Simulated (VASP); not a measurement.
**K: single point with PBEsol**

The system is K.

```xyz
3
Lattice="0.0000 5.1659 5.1659 5.1659 0.0000 5.1659 5.1659 5.1659 0.0000" Properties=species:S:1:pos:R:3 pbc="T T T"
K     2.5829    2.5829    2.5829
K     7.7488    7.7488    7.7488
K     5.1659    5.1659    5.1659
```

This isn't the form of K at room conditions, which is bcc.

```yaml
Program: VASP 6.6.1
Task: single point
Functional: PBEsol
Potentials_or_basis: VASP PAW PBE potentials, release 64 (K_sv)
Cutoff: 520 eV
k_mesh: 4 × 4 × 4
Occupations: fermi-dirac, width 0.1 eV
Spin: no spin polarisation
```

The pressure is -0.2 GPa. The band gap on the k mesh is zero (an odd number of electrons rules out a gap without spin polarisation).

Levels at points of the mesh, in eV from the Fermi level:
```csv
k point,band 10,band 11,band 12,band 13,band 14,band 15,band 16,band 17
"(0.00, 0.00, 0.00)",-15.68,-15.68,-15.68,-1.86,1.82,1.82,1.82,1.94
"(0.50, 0.00, 0.00)",-15.69,-15.68,-15.68,-0.88,-0.55,1.66,1.66,1.67
"(0.50, 0.50, 0.00)",-15.69,-15.68,-15.68,-0.44,-0.32,0.80,0.98,1.06
```

Wall time 45 s on 1 thread of Intel(R) Xeon(R) Platinum 8488C (Sapphire Rapids) (shared host), peak memory 0.39 GiB.

Caveat: the PAW data sets were made with another functional, which shifts forces and pressure a little.
